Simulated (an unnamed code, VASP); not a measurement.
# One calculation of SnO, two programs

```
Sn O
1.0
     3.82056   -0.00001    0.00000
     0.00001    3.82056    0.00000
     0.00000    0.00000   22.22811
Sn O
4 4
Direct
  0.75000 0.25000 0.20245
  0.25000 0.75000 0.30880
  0.25000 0.00000 0.50000
  0.75000 0.50000 0.60635
  0.25000 0.25000 0.25562
  0.75000 0.75000 0.25562
  0.75000 0.00000 0.55318
  0.25000 0.50000 0.55318
```

Alike in both runs: task single point; functional PBE; dispersion D3(BJ); k mesh 7 × 7 × 1; occupations gaussian, width 0.05 eV; no spin polarisation.

|  | VASP | unnamed code |
| --- | --- | --- |
| version | VASP 6.6.1 | unnamed code |
| potentials or method | VASP PAW PBE potentials, release 64 (Sn_d, O) | scalar-relativistic, plane waves, PAW |
| plane-wave cutoff (eV) | 520 | 420 |
| valence electrons in the cell | 80 | 80 |

```csv
,VASP,unnamed code,unnamed code less VASP
gap on the k mesh at the Fermi level (eV),2.48,2.48,+0.007
least direct gap on the mesh (eV),2.57,2.61,+0.039
rms of the force components (eV/Å),0.033,0.011,-0.0217
```

The unnamed code's warnings: structure snapped to symmetry.

Cost of the runs:

|  | VASP | unnamed code |
| --- | --- | --- |
| wall time | not given | 26 s |
| run on | 1 core | 1 thread |
| processor | AMD EPYC 7R13 (Zen 3) | AMD EPYC 7R43 (Zen 3) |
| launch command | `mpirun -np 1 vasp_std > vasp.out` | `dft run input.yaml --threads 1 --pin off --max-ram 3072MiB --backend cpu --events-out ev --progress --plain --runs-dir out` |

Each run was timed once on a host shared with other jobs, which can slow it. A run may also have computed things that aren't shown. The unnamed code was a development build. These times show the scale of the cost.
